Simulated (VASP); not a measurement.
Write the native input for VASP 6.6.1 that does the following.

* Task: single point
* Functional: PBE
* Potentials or basis: VASP PAW PBE potentials, release 64 (Re)
* Cutoff: 520 eV
* k mesh: 24 × 24 × 24
* Occupations: gaussian, width 0.1 eV
* Spin: no spin polarisation
* Dipole correction: no
* Further INCAR settings: ALGO = Normal; EDIFF = 1e-06; NBANDS = 10

The structure of Re lies in POSCAR:

```
Re
1.0
   -1.5565966745      1.5565966745      1.5565966745
    1.5565966745     -1.5565966745      1.5565966745
    1.5565966745      1.5565966745     -1.5565966745
Re
1
Direct
    0.0000000000      0.0000000000      0.0000000000
```

This isn't the form of Re at room conditions, which is hcp.

The input as run:

INCAR

```
  ALGO = Normal
  EDIFF = 1E-6
  ENCUT = 520
  GGA = PE
  ISIF = 2
  ISMEAR = 0
  LASPH = True
  LCHARG = True
  LELF = True
  LREAL = False
  LVHAR = True
  LWAVE = False
  NBANDS = 10
  NELM = 80
  PREC = Accurate
  SIGMA = 0.1
```

KPOINTS

```
k-points
0
Gamma
  24 24 24
```

Potentials or basis: VASP PAW PBE potentials, release 64 (Re).

Run with:

```sh
$ cat potpaw_PBE.64/Re/POTCAR > POTCAR
$ mpirun -np 1 vasp_std > vasp.out
```

It gave:

The pressure is -0.5 GPa and the band gap on the k mesh is zero (an odd number of electrons rules out a gap without spin polarisation).

Caveat: spin-orbit coupling is left out, which moves the levels of the heavy elements.

It took 23 s on 1 thread of AMD EPYC 9R45 96-Core Processor (Zen 5), on a shared host, peak memory 0.15 GiB.
